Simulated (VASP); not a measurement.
# BeRh2 (I4_1/amd) in VASP: a series of runs

BeRh2 is run at these levels: PBE; tasks: single point.

Program: VASP 6.6.1. These are calculated values, not measurements. Logs are shortened: lines on timing, memory, paths and dates and some standing lists are left out, and cuts for length are marked.

## 1. The cell of the first run

Symmetry: I4_1/amd, No. 141, tetragonal system. Conventional cell: a = 3.383 Å, b = 3.383 Å, c = 11.762 Å, α = 90.00°, β = 90.00°, γ = 90.00°. Within 3.4 Å of Be (site symmetry -4m2) lie 12 Rh at 2.59 Å and 8 Be at 3.38 to 3.39 Å. Rh (site symmetry 2mm) has 3 Rh at 1.95 to 1.96 Å and 6 Be at 2.59 Å within 2.6 Å.

## 2. Single point, PBE

The input, INCAR:

```
PREC = Accurate
ENCUT = 520
EDIFF = 1E-6
ISMEAR = 0
SIGMA = 0.1
LREAL = False
LASPH = True
NELM = 60
ALGO = Fast
ISIF = 2
LWAVE = False
LCHARG = False
GGA = PE
NBANDS = 41
```

The input, KPOINTS:

```
regular mesh
0
Gamma
  8 8 8
```

The input, POSCAR:

```
BeRh2
1.0
   -1.6913681310      1.6913681310      5.8808451788
    1.6913681310     -1.6913681310      5.8808451788
    1.6913681310      1.6913681310     -5.8808451788
Be Rh
2 4
Direct
    0.0000000000      0.0000000000      0.0000000000
    0.7500000000      0.2500000000      0.5000000000
    0.4165000000      0.4165000000      0.0000000000
    0.1665000000      0.6665000000      0.5000000000
    0.3335000000      0.8335000000      0.5000000000
    0.5835000000      0.5835000000      0.0000000000
```

Potentials or basis: VASP PAW PBE potentials, release 64 (Be, Rh_pv).

On the command line:

```sh
cat potpaw_PBE.64/Be/POTCAR potpaw_PBE.64/Rh_pv/POTCAR > POTCAR
mpirun -np 1 vasp_std > vasp.out
```

OUTCAR:

```text
PREC = Accurate
   ENCUT = 520
   EDIFF = 1E-6
   ISMEAR = 0
   LREAL = False
   LASPH = True
   NELM = 60
   ISIF = 2
   GGA = PE

 ion  position               nearest neighbor table
   1  0.000  0.000  0.000-   6 2.59   6 2.59   6 2.59   3 2.59   6 2.59   3 2.59   3 2.59   3 2.59
                             5 2.59   4 2.59   5 2.59   4 2.59
   2  0.750  0.250  0.500-   5 2.59   5 2.59   5 2.59   4 2.59   5 2.59   4 2.59   4 2.59   4 2.59
                             6 2.59   3 2.59   3 2.59   6 2.59
   3  0.416  0.416  0.000-   5 1.95   5 1.95   6 1.96   1 2.59   1 2.59   1 2.59   1 2.59   2 2.59
                             2 2.59
   4  0.166  0.666  0.500-   6 1.95   6 1.95   5 1.96   2 2.59   2 2.59   2 2.59   2 2.59   1 2.59
                             1 2.59
   5  0.334  0.834  0.500-   3 1.95   3 1.95   4 1.96   2 2.59   2 2.59   2 2.59   2 2.59   1 2.59
                             1 2.59
   6  0.584  0.584  0.000-   4 1.95   4 1.95   3 1.96   1 2.59   1 2.59   1 2.59   1 2.59   2 2.59
                             2 2.59

  LATTYP: Found a body centered tetragonal cell.
 ALAT       =     3.3827362620
 C/A-ratio  =     3.4769752788

  Lattice vectors:

 A1 = (  -1.6913681310,   1.6913681310,   5.8808451788)
 A2 = (   1.6913681310,  -1.6913681310,   5.8808451788)
 A3 = (   1.6913681310,   1.6913681310,  -5.8808451788)

Analysis of symmetry for initial positions (statically):
=====================================================================
 Subroutine PRICEL returns:
 Original cell was already a primitive cell.

 Routine SETGRP: Setting up the symmetry group for a
 body centered tetragonal supercell.

 Subroutine GETGRP returns: Found 16 space group operations
 (whereof  8 operations were pure point group operations)
 out of a pool of 16 trial point group operations.

The static configuration has the point symmetry D_2d.
 The point group associated with its full space group is D_4h.

Analysis of symmetry for dynamics (positions and initial velocities):
=====================================================================
 Subroutine PRICEL returns:
 Original cell was already a primitive cell.

 Routine SETGRP: Setting up the symmetry group for a
 body centered tetragonal supercell.

 Subroutine GETGRP returns: Found 16 space group operations
 (whereof  8 operations were pure point group operations)
 out of a pool of 16 trial point group operations.

The dynamic configuration has the point symmetry D_2d.
 The point group associated with its full space group is D_4h.

 Subroutine INISYM returns: Found 16 space group operations
 (whereof  8 operations are pure point group operations),
 and found     1 'primitive' translations

----------------------------------------------------------------------------------------

                                     Primitive cell

  volume of cell :      67.2940

  direct lattice vectors                    reciprocal lattice vectors
    -1.691368131  1.691368131  5.880845179     0.000000000  0.295618672  0.085021793
     1.691368131 -1.691368131  5.880845179     0.295618672  0.000000000  0.085021793
     1.691368131  1.691368131 -5.880845179     0.295618672  0.295618672  0.000000000

  length of vectors
     6.348684299  6.348684299  6.348684299     0.307602185  0.307602185  0.418067935

  position of ions in fractional coordinates (direct lattice)
     0.000000000  0.000000000  0.000000000
     0.750000000  0.250000000  0.500000000
     0.416500000  0.416500000  0.000000000
     0.166500000  0.666500000  0.500000000
     0.333500000  0.833500000  0.500000000
     0.583500000  0.583500000  0.000000000

  ion indices of the primitive-cell ions
   primitive index   ion index
                 1           1
                 2           2
                 3           3
                 4           4
                 5           5
                 6           6

----------------------------------------------------------------------------------------

 KPOINTS: regular mesh

Automatic generation of k-mesh.
 Grid dimensions read from file:
 generate k-points for:    8    8    8

 Generating k-lattice:

  Cartesian coordinates                     Fractional coordinates (reciprocal lattice)
     0.000000000  0.036952334  0.010627724     0.125000000  0.000000000 -0.000000000
     0.036952334  0.000000000  0.010627724     0.000000000  0.125000000 -0.000000000
     0.036952334  0.036952334  0.000000000     0.000000000  0.000000000  0.125000000

  Length of vectors
     0.038450273  0.038450273  0.052258492

  Shift w.r.t. Gamma in fractional coordinates (k-lattice)
     0.000000000  0.000000000  0.000000000

 Subroutine IBZKPT returns following result:
 ===========================================

 Found     59 irreducible k-points:

 Following reciprocal coordinates:
            Coordinates               Weight
  0.000000  0.000000  0.000000      1.000000
  0.125000  0.000000  0.000000      8.000000
  0.250000  0.000000  0.000000      8.000000
  0.375000  0.000000  0.000000      8.000000
  0.500000  0.000000  0.000000      4.000000
  0.125000  0.125000  0.000000      8.000000
[... 16 lines left out ...]
  0.250000  0.125000  0.125000     16.000000
  0.375000  0.125000  0.125000      8.000000
 [... further k-points ...]
   k-points           NKPTS =     59   k-points in BZ     NKDIM =     59   number of bands    NBANDS=     41
   number of dos      NEDOS =    301   number of ions     NIONS =      6
   total plane-waves  NPLWV = 110592
   dimension x,y,z NGX =    48 NGY =   48 NGZ =   48
   dimension x,y,z NGXF=    96 NGYF=   96 NGZF=   96
   ions per type =               2   4
   NGX,Y,Z   is equivalent  to a cutoff of  12.57, 12.57, 12.57 a.u.
   NGXF,Y,Z  is equivalent  to a cutoff of  25.14, 25.14, 25.14 a.u.
 SYSTEM =  unknown system
   PREC   = accura    normal or accurate (medium, high low for compatibility)
   ISTART =      0    job   : 0-new  1-cont  2-samecut
   ICHARG =      2    charge: 1-file 2-atom 10-const
   ISPIN  =      1    spin polarized calculation?
   LNONCOLLINEAR =      F non collinear calculations
   LSORBIT =      F    spin-orbit coupling
   LASPH  =      T    aspherical Exc in radial PAW
   ENCUT  =  520.0 eV  38.22 Ry    6.18 a.u.  11.80 11.80 11.80*2*pi/ulx,y,z
   NELM   =     60;   NELMIN=  2; NELMDL= -5     # of ELM steps
   EDIFF  = 0.1E-05   stopping-criterion for ELM
   LREAL  =      F    real-space projection
   EDIFFG = 0.1E-04   stopping-criterion for IOM
   NSW    =      0    number of steps for IOM
   IBRION =     -1    ionic relax: 0-MD 1-quasi-New 2-CG
   NFREE  =      0    steps in history (QN), initial steepest desc. (CG)
   ISIF   =      2    stress and relaxation
   ISYM   =      2    0-nonsym 1-usesym 2-fastsym
   POTIM  = 0.5000    time-step for ionic-motion
   TEBEG  =    0.0;   TEEND  =   0.0 temperature during run
   PSTRESS=    0.0 pullay stress
   NELECT =      64.0000    total number of electrons
   NUPDOWN=      -1.0000    fix difference up-down
   EMIN   =  10.00;   EMAX   =-10.00  energy-range for DOS
   EFERMI =   0.00;   METHOD = LEGACY
   ISMEAR =     0;   SIGMA  =   0.10  broadening in eV -4-tet -1-fermi 0-gaus
   EFERMI_NEDOS =   21; number of points for ismear=-14 and -15
   IALGO  =     68    algorithm
   IMIX   =      4    mixing-type and parameters
     AMIX     =   0.40;   BMIX     =  1.00
     AMIX_MAG =   1.60;   BMIX_MAG =  1.00
  volume/ion in A,a.u.               =      11.22        75.69
  Fermi-wavevector in a.u.,A,eV,Ry     =   1.609939  3.042344 35.264999  2.591904
  Thomas-Fermi vector in A             =   2.705569
   LORBIT       =      0    0 simple, 1 ext, 2 COOP (PROOUT), +10 PAW based schemes
   GGA     = PE    functional components
   LHFCALC =     F    Hartree Fock is set to
   AEXX    =    0.0000 exact exchange contribution
   IVDW    =     0    specifies the selected vdW correction
   LEPSILON=     F    determine dielectric tensor
   LRPA    =     F    only Hartree local field effects (RPA)
 non-spin polarized calculation
 RMM-DIIS sequential band-by-band and
 Gauss-broadening in eV      SIGMA  =   0.10
  energy-cutoff  :      520.00
  volume of cell :       67.29
 maximum number of plane-waves:      1826
   NGX = 23   NGY = 23   NGZ = 23

 number of electron      64.0000005 magnetization

 Free energy of the ion-electron system (eV)
  ---------------------------------------------------
  ext. energy  EPLUGINS =         0.00000000
  ---------------------------------------------------
  free energy    TOTEN  =       -16.85096173 eV

  energy without entropy =      -16.83986728  energy(sigma->0) =      -16.84541450

 E-fermi :  12.3420     XC(G=0): -13.2720

 val. band max:       12.3264728527   @ k =   0.5000   0.5000   0.5000
 cond. band min:      12.3692873594   @ k =  -0.3750   0.3750   0.1250
 fundamental gap:      0.0428145067
 Fermi energy:        12.3419904415

 k-point     1 :       0.0000    0.0000    0.0000
  band No.  band energies     occupation
      1     -38.4116      2.00000
      2     -38.4116      2.00000
      3     -38.0604      2.00000
      4     -37.1662      2.00000
      5     -35.6068      2.00000
      6     -35.6068      2.00000
[... 33 lines left out ...]
     40      18.4918      0.00000
     41      21.8144      0.00000

 k-point     2 :       0.1250    0.0000    0.0000
  band No.  band energies     occupation
      1     -38.4113      2.00000
      2     -38.4082      2.00000
      3     -38.0728      2.00000
      4     -37.0778      2.00000
      5     -35.6232      2.00000
      6     -35.5752      2.00000
[... 33 lines left out ...]
     40      18.5393      0.00000
     41      22.2249      0.00000

 k-point     3 :       0.2500    0.0000    0.0000
  band No.  band energies     occupation
      1     -38.4105      2.00000
      2     -38.3902      2.00000
      3     -38.0958      2.00000
      4     -36.8661      2.00000
      5     -35.7181      2.00000
      6     -35.5001      2.00000
[... 875 lines left out ...]
      2     -38.3433      2.00000
      3     -37.8228      2.00000
      4     -36.6542      2.00000
      5     -35.9189      2.00000
      6     -35.4685      2.00000
[... 33 lines left out ...]
     40      18.0912      0.00000
     41      19.2904      0.00000

 k-point    24 :       0.3750    0.1250    0.1250
  band No.  band energies     occupation
      1     -38.5366      2.00000
      2     -38.3809      2.00000
      3     -37.7431      2.00000
      4     -36.7014      2.00000
      5     -35.8906      2.00000
      6     -35.4509      2.00000
[... 33 lines left out ...]
     40      17.7248      0.00000
     41      18.7816      0.00000

 [... further k-points ...]

------------------------ aborting loop because EDIFF is reached ----------------------------------------

  FORCE on cell =-STRESS in cart. coord.  units (eV):
  Direction    XX          YY          ZZ          XY          YZ          ZX
  --------------------------------------------------------------------------------------
  -------------------------------------------------------------------------------------
  Total       54.2438201     54.2438201    101.9777907      0.0000000      0.0000000      0.0000000
  in kB     1291.4714966   1291.4714966   2427.9523403      0.0000000      0.0000000      0.0000000
  external PRESSURE =    1670.2984445 kB  Pullay stress =       0.0000000 kB

 VOLUME and BASIS-vectors are now :
 -----------------------------------------------------------------------------
  energy-cutoff  :      520.00
  volume of cell :       67.29
      direct lattice vectors                 reciprocal lattice vectors
    -1.691368131  1.691368131  5.880845179     0.000000000  0.295618672  0.085021793
     1.691368131 -1.691368131  5.880845179     0.295618672  0.000000000  0.085021793
     1.691368131  1.691368131 -5.880845179     0.295618672  0.295618672  0.000000000

 POSITION                                       TOTAL-FORCE (eV/Angst)
 -----------------------------------------------------------------------------------
      0.00000      0.00000      0.00000        -0.000000     -0.000000      0.000000
      0.00000      1.69137      2.94042        -0.000000     -0.000000      0.000000
      0.00000      0.00000      4.89874         0.000000      0.000000      1.798090
      1.69137     -0.00000      1.95832         0.000000      0.000000      1.798090
      1.69137      0.00000      3.92252        -0.000000     -0.000000     -1.798090
      0.00000      0.00000      6.86295        -0.000000     -0.000000     -1.798090
 -----------------------------------------------------------------------------------
    total drift:                               -0.000000     -0.000000      0.000000

  FREE ENERGIE OF THE ION-ELECTRON SYSTEM (eV)
  ---------------------------------------------------
  free  energy   TOTEN  =       -16.8509617274 eV

  energy  without entropy=      -16.8398672779  energy(sigma->0) =      -16.84541450
```

Wall time 4.7 min (1 thread of AMD EPYC 9R45 (Zen 5), shared host); peak memory 0.35 GiB.

What came out:

- Free energy: -16.8510 eV
- Pressure: 167.0 GPa
- Largest force: 1.798 eV/Å
- Band gap on the k mesh: zero (bands 32 and 33 overlap by 1.60 eV)

Forces on the atoms (eV/Å):
```
Be   0.000  0.000  0.000
Be   0.000  0.000  0.000
Rh   0.000  0.000  1.798
Rh   0.000  0.000  1.798
Rh   0.000  0.000 -1.798
Rh   0.000  0.000 -1.798
```

Caveat: atoms lie so close that the PAW spheres overlap strongly, which falsifies energies and pressures; the stress differs along the axes, from 129 to 243 GPa; forces of over 1 eV/Å act on the atoms, so gaps and moduli don't describe the material at rest.

## 3. Single point, PBE

This run uses another cell than the first one, of 12.41 Å³/atom.

The input, INCAR:

```
PREC     = Accurate       # precision mode
ENCUT    = 520            # plane-wave cutoff, eV
EDIFF    = 1E-6           # SCF threshold, eV
ISMEAR   = 0              # smearing method
SIGMA    = 0.1            # smearing width, eV
LREAL    = False          # projectors in reciprocal space
LASPH    = True           # aspherical terms in the spheres
NELM     = 80             # most SCF steps
ALGO     = Fast           # electronic algorithm
ISIF     = 2              # what is computed and relaxed
LWAVE    = False          # write WAVECAR
LCHARG   = False          # write CHGCAR
GGA      = PE             # functional
NBANDS   = 41             # bands
```

KPOINTS is that of step 2.

The input, POSCAR:

```
BeRh2
1.0
   -1.3625673108      1.3625673108     10.0275476935
    1.3625673108     -1.3625673108     10.0275476935
    1.3625673108      1.3625673108    -10.0275476935
Be Rh
2 4
Direct
    0.0000000000      0.0000000000      0.0000000000
    0.7500000000      0.2500000000      0.5000000000
    0.4305907228      0.4305907228      0.0000000000
    0.1805907228      0.6805907228      0.5000000000
    0.3194092772      0.8194092772      0.5000000000
    0.5694092772      0.5694092772      0.0000000000
```

Potentials or basis: VASP PAW PBE potentials, release 64 (Be, Rh_pv).

On the command line:

```sh
cat potpaw_PBE.64/Be/POTCAR potpaw_PBE.64/Rh_pv/POTCAR > POTCAR
mpirun -np 1 vasp_std > vasp.out
```

It took 27 min on 1 thread of AMD EPYC 9R45 (Zen 5), shared host; peak memory 0.89 GiB.

It converged, with:

```yaml
Free_energy: -37.7495 eV
Pressure: 0.0 GPa
Largest_force: 0.007 eV/Å
Band_gap_on_the_k_mesh: zero (bands 32 and 33 overlap by 2.05 eV)
```

Forces in eV/Å, atoms in the order of the input:
```
Be   0.000  0.000  0.000
Be   0.000  0.000  0.000
Rh   0.000  0.000  0.007
Rh   0.000  0.000  0.007
Rh   0.000  0.000 -0.007
Rh   0.000  0.000 -0.007
```

Stress tensor (GPa, compression positive):
```
0.01 0.00 0.00
0.00 0.01 0.00
0.00 0.00 0.08
```

Levels at points of the mesh, in eV from the Fermi level:
```csv
k point,band 29,band 30,band 31,band 32,band 33,band 34,band 35,band 36
"(0.00, 0.00, 0.00)",-0.26,-0.26,-0.05,0.02,0.02,0.04,0.26,0.35
"(0.50, 0.00, 0.00)",-1.18,-0.56,-0.34,-0.31,0.28,0.41,1.57,2.12
"(0.50, 0.50, 0.00)",1.30,1.30,1.35,1.35,2.81,2.81,3.21,3.21
"(0.50, 0.50, 0.50)",-0.93,-0.93,-0.01,-0.01,0.31,0.31,0.38,0.38
```

The gap in the log of VASP goes by the Fermi energy; the results here count the filled bands.